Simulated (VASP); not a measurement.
Here is a VASP 6.6.1 calculation.

File POSCAR:

```
MgI2
1.0
    4.0860535019      0.0000000000      0.0000000000
   -2.0430267510      3.5386261339      0.0000000000
    0.0000000000      0.0000000000     30.9076676032
Mg I
1 2
Direct
    0.3333333333      0.6666666667      0.2911898793
    0.6666666667      0.3333333333      0.3507495992
    0.6666666667      0.3333333333      0.2316301595
```

File INCAR.step1:

```
  PREC = Accurate
  ENCUT = 520
  ISMEAR = 0
  SIGMA = 0.01
  LREAL = F
  LASPH = T
  NELM = 100
  LDIPOL = T
  IDIPOL = 3
  DIPOL = 0.5 0.5 0.291
  NBANDS = 15
  GGA = PE
  ALGO = Normal
  EDIFF = 1E-4
  LWAVE = T
  LCHARG = F
```

INCAR.step2

```
  PREC = Accurate
  ENCUT = 520
  EDIFF = 1E-6
  ISMEAR = 0
  SIGMA = 0.01
  LREAL = F
  LASPH = T
  NELM = 100
  ALGO = Normal
  ISIF = 2
  LWAVE = F
  LCHARG = T
  LDIPOL = T
  IDIPOL = 3
  DIPOL = 0.5 0.5 0.291
  METAGGA = R2SCAN
  LMIXTAU = T
  LELF = T
  LVHAR = T
  LVACPOTAV = T
  NBANDS = 15
  ISTART = 1
```

Contents of KPOINTS:

```
Automatic mesh
0
Gamma
  12 12 1
```

Potentials or basis: VASP PAW PBE potentials, release 64 (Mg, I).

Command:

```bash
$ cat potpaw_PBE.64/Mg/POTCAR potpaw_PBE.64/I/POTCAR > POTCAR
$ cp INCAR.step1 INCAR
$ mpirun -np 1 vasp_std > vasp.out
$ cp INCAR.step2 INCAR
$ mpirun -np 1 vasp_std > vasp.out
```

(1) What does it give for the ionisation potential of the upper face?

(2) What does it give for the largest force?

(3) Predict the band gap on the k mesh.

Results:

(1) 6.44 eV.

(2) 0.017 eV/Å.

(3) 3.53 eV (least direct gap 3.76 eV).

Caveat: the PAW data sets were made with another functional, which shifts forces and pressure a little; spin-orbit coupling is left out, which moves the levels of the heavy elements.

Time and hardware: a run of the r2SCAN single point behind this (3 atoms in its input) took 12 min on one MPI rank of AMD EPYC 7R13 (Zen 3). The host was shared with other jobs.
